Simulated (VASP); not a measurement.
**GaN: single point with PBE**

The system is GaN.

```
Ga N
1.0
     3.21843    0.14081    0.00000
    -1.48727    2.71684    0.00000
     0.00000    0.00000    5.24303
Ga N
2 2
Direct
  0.33333 0.66667 0.99913
  0.66667 0.33333 0.49913
  0.33333 0.66667 0.37587
  0.66667 0.33333 0.87587
```

This cell differs from its parent crystal: strain +0.0875 x Voigt [0, 0, 0, 0, 0, 1].

| Item | Value |
| --- | --- |
| Program | VASP 6.6.1 |
| Task | single point |
| Functional | PBE |
| Potentials or basis | VASP PAW PBE potentials, release 64 (Ga_d, N) |
| Cutoff | 520 eV |
| k mesh | 12 × 12 × 6 |
| Occupations | gaussian, width 0.05 eV |
| Spin | no spin polarisation |

```yaml
Pressure: 1.3 GPa
Largest_force: 0.753 eV/Å
Band_gap_on_the_k_mesh: 1.48 eV, direct
```

Forces on the atoms (eV/Å):
```
Ga  -0.615  0.110  0.097
Ga   0.615 -0.110  0.097
N   -0.739  0.109 -0.097
N    0.739 -0.109 -0.097
```

Stress tensor (GPa, compression positive):
```
  1.74 -12.46   0.00
-12.46   1.76   0.00
  0.00   0.00   0.33
```

Levels at points of the mesh, in eV from the valence-band top:
```
           k point  band 15  band 16  band 17  band 18  band 19  band 20  band 21  band 22
(0.00, 0.00, 0.00)    -0.99    -0.36    -0.21     0.00     1.48     3.74     8.71     9.17
(0.50, 0.00, 0.00)    -4.49    -2.39    -2.20    -0.76     5.48     5.73     5.78     7.79
(0.00, 0.50, 0.00)    -4.25    -2.85    -2.22    -1.12     4.85     5.19     5.79     8.03
(0.50, 0.50, 0.00)    -3.99    -3.29    -2.32    -1.49     3.99     4.66     6.03     8.45
(0.00, 0.00, 0.50)    -0.87    -0.87    -0.50    -0.50     3.76     3.76     8.04     8.04
(0.50, 0.00, 0.50)    -2.11    -2.11    -1.58    -1.58     4.35     4.35     7.68     7.68
(0.00, 0.50, 0.50)    -2.14    -2.14    -1.90    -1.90     4.15     4.15     7.39     7.39
(0.50, 0.50, 0.50)    -2.47    -2.47    -1.93    -1.93     3.78     3.78     7.30     7.30
```

Run time: 3.9 min on 1 thread of Intel Xeon 6975P-C, with other jobs on the host, peak memory 0.39 GiB.

Caveat: the cell differs from its parent crystal (strain +0.0875 x Voigt [0, 0, 0, 0, 0, 1]).
